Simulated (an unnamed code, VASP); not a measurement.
# CuO: VASP beside the unnamed code

INCAR

```
  ALGO = Normal
  EDIFF = 1E-7
  ENCUT = 520
  GGA = PE
  ISIF = 2
  ISMEAR = 0
  LASPH = T
  LCHARG = F
  LREAL = F
  LWAVE = F
  NBANDS = 25
  NELM = 100
  PREC = Accurate
  SIGMA = 0.15
```

The input KPOINTS:

```
k-points
0
Gamma
  16 16 10
```

File POSCAR:

```
CuO
1.0
    2.0814198224     -2.0824189793      0.1629652982
    2.0814198224      2.0824189793      0.1629652982
   -0.4035322497      0.0000000000      5.1352739038
Cu O
2 2
Direct
    0.0000000000      0.5000000000      0.0000000000
    0.5000000000      0.0000000000      0.5000000000
    0.3920354288      0.6079645712      0.2500000000
    0.4999171503      0.5000828497      0.7500000000
```

Input for the unnamed code:

```yaml
crystal:
  lattice:
    - [2.0814198224, -2.0824189793, 0.1629652982]
    - [2.0814198224, 2.0824189793, 0.1629652982]
    - [-0.4035322497, 0.0, 5.1352739038]
  atoms:
    - { symbol: Cu, position: [0.0, 0.5, 0.0] }
    - { symbol: Cu, position: [0.5, 0.0, 0.5] }
    - { symbol: O, position: [0.3920354288, 0.6079645712, 0.25] }
    - { symbol: O, position: [0.4999171503, 0.5000828497, 0.75] }
basis:
  ecutwfc: 420
kpoints:
  mp_grid: { grid: [16, 16, 10] }
hamiltonian:
  xc: pbe
scf:
  occupations: { method: gaussian, width: 0.15 }
output:
  forces: true
  stress: true
  eigenvalues: true
  write_density: true
  write_potential: true
  elf: true
  volumetric_format: npy
```

Alike in both runs: task single point; functional PBE; k mesh 16 × 16 × 10; occupations gaussian, width 0.15 eV; no spin polarisation.

```csv
,VASP,unnamed code
version,VASP 6.6.1,unnamed code
potentials or method,"VASP PAW PBE potentials, release 64 (Cu, O)","scalar-relativistic, plane waves, PAW"
plane-wave cutoff (eV),520,420
valence electrons in the cell,34,50
```

```csv
,VASP,unnamed code,unnamed code less VASP
gap on the k mesh at the Fermi level (eV),none,none,-
pressure (GPa),6.4,5.6,-0.79
"traceless stress, the component that is largest in VASP (GPa)",10.32,9.65,-0.665
rms of the force components (eV/Å),1.284,1.248,-0.0355
```

Atom by atom the forces differ by 0.041 eV/Å (rms over components). A gap of «none» marks a metal or a gap that the smearing closes. VASP's potentials hold 34 valence electrons a cell and the unnamed code's 50, so a difference there can come from the potentials and not from the codes.

How long it took:

|  | VASP | unnamed code |
| --- | --- | --- |
| wall time | not given | 32 s |
| run on | 1 core | 2 threads |
| processor | Intel Xeon Platinum 8375C (Ice Lake) | Intel Xeon Platinum 8488C (Sapphire Rapids) |
| launch command | `mpirun -np 1 vasp_std > vasp.out` | `dft run input.yaml --threads 2 --pin off --max-ram 5120MiB --backend cpu --events-out ev --progress --plain --runs-dir out` |

Each time is that of a single run on a host shared with other jobs, which can slow it. A run may also have computed things that aren't shown. The unnamed code was a development build.
